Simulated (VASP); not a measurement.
CsH, 4 atoms in the cell. The typed cell holds 4 atoms: a = 3.603 Å, b = 3.603 Å, c = 4.615 Å, α = 90.00°, β = 90.00°, γ = 120.00°. 

| Quantity | Value |
| --- | --- |
| Program | VASP 6.6.1 |
| Task | single point |
| Functional | r2SCAN |
| Potentials or basis | VASP PAW PBE potentials, release 64 (Cs_sv, H) |
| Cutoff | 550 eV |
| k mesh | 4 × 4 × 3 |
| Occupations | fermi-dirac, width 0.01 eV |
| Spin | no spin polarisation |
| Dipole correction | no |
| Further INCAR settings | ALGO = Normal; EDIFF = 1e-06; NBANDS = 18 |

Potentials or basis: VASP PAW PBE potentials, release 64 (Cs_sv, H).

The run is started by

```sh
$ cat potpaw_PBE.64/Cs_sv/POTCAR potpaw_PBE.64/H/POTCAR > POTCAR
$ cp INCAR.step1 INCAR
$ mpirun -np 1 vasp_std > vasp.out
$ cp INCAR.step2 INCAR
$ mpirun -np 1 vasp_std > vasp.out
```

Hardware: 1 thread of Intel(R) Xeon(R) Processor (Emerald Rapids), with other jobs on the host.

**Question.** Estimate the wall time of this run.

**Answer.** It took 51 s on 1 thread of Intel(R) Xeon(R) Processor (Emerald Rapids), on a shared host, peak memory 0.17 GiB. Counts: k points 8.
